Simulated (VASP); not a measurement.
A run of VASP 6.6.1:

INCAR

```
SYSTEM = MgO2
PREC     = Accurate       ! precision mode
ENCUT    = 840            ! plane-wave cutoff, eV
EDIFF    = 1E-6           ! SCF threshold, eV
ISMEAR   = 0              ! smearing method
SIGMA    = 0.05           ! smearing width, eV
LREAL    = .False.        ! projectors in reciprocal space
LASPH    = .True.         ! aspherical terms in the spheres
NELM     = 120            ! most SCF steps
ALGO     = Normal         ! electronic algorithm
ISIF     = 2              ! what is computed and relaxed
LWAVE    = .False.        ! write WAVECAR
LCHARG   = .True.         ! write CHGCAR
GGA      = PS             ! functional
LELF     = .True.         ! ELF
LVHAR    = .True.       
NBANDS   = 18             ! bands
GGA_COMPAT= .False.
```

The input KPOINTS:

```
Automatic mesh
0
Gamma
  12 12 12
  0 0 0
```

Contents of POSCAR:

```
MgO2
1.0
    1.6448800414      0.9496719347      3.5813283468
   -1.6448800414      0.9496719347      3.5813283468
    0.0000000000     -1.8993438694      3.5813283468
Mg O
1 2
Direct
    0.0000000000      0.0000000000      0.0000000000
    0.4287860000      0.4287860000      0.4287860000
    0.5712140000      0.5712140000      0.5712140000
```

Potentials or basis: VASP PAW PBE potentials, release 64 (Mg_sv, O).

The run is started by

```bash
$ cat potpaw_PBE.64/Mg_sv/POTCAR potpaw_PBE.64/O/POTCAR > POTCAR
$ mpirun -np 1 vasp_std > vasp.out
```

Hardware: 1 thread of Intel(R) Xeon(R) Platinum 8259CL CPU @ 2.50GHz (Skylake/Cascade Lake), with other jobs on the host.

Problem. How long does it take, and how much memory?

Solution. It took 3.7 min on 1 thread of Intel(R) Xeon(R) Platinum 8259CL CPU @ 2.50GHz (Skylake/Cascade Lake), on a shared host, peak memory 0.38 GiB. Counts: scf iterations 13, k points 189.
